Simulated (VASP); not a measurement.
System: SnSe2, a slab with vacuum.

```
Sn Se
1.0
     3.95025    0.00000    0.00000
    -1.97512    3.42102    0.00000
     0.00000    0.00000   30.06503
Sn Se
1 2
Direct
  0.00000 0.00000 0.29935
  0.33333 0.66667 0.35042
  0.66667 0.33333 0.24828
```

This cell differs from its parent crystal: strain +3.0%.

Base run:

```yaml
Program: VASP 6.6.1
Functional: PBE
Potentials_or_basis: VASP PAW PBE potentials, release 64 (Sn_d, Se)
Cutoff: 520 eV
k_mesh: 12 × 12 × 1
Occupations: fermi-dirac, width 0.02 eV
Spin: no spin polarisation
```

Its results: band gap on the k mesh 0.94 eV (least direct gap 1.16 eV); largest force 0.292 eV/Å.

The run is repeated on the same cell with these changes: functional from PBE to r2SCAN; occupations from fermi-dirac, width 0.02 eV to gaussian, width 0.01 eV. What comes out?

Band gap on the k mesh 1.23 eV (least direct gap 1.45 eV); largest force 0.018 eV/Å.

Caveats: spin-orbit coupling is left out, which moves the levels of the heavy elements; the PAW data sets were made with another functional, which shifts forces and pressure a little (at least some runs).

A k mesh can miss the band edges.

Wall times with 3 atoms in the input: PBE single point, 4 min on one MPI rank of Intel Xeon Platinum 8259CL (Skylake/Cascade Lake); r2SCAN single point, 23 min on one MPI rank of Intel Xeon Platinum 8375C (Ice Lake). Launch command: `mpirun -np 1 vasp_std > vasp.out`. This isn't a like-for-like benchmark. The hosts were shared with other jobs, which can slow a run.
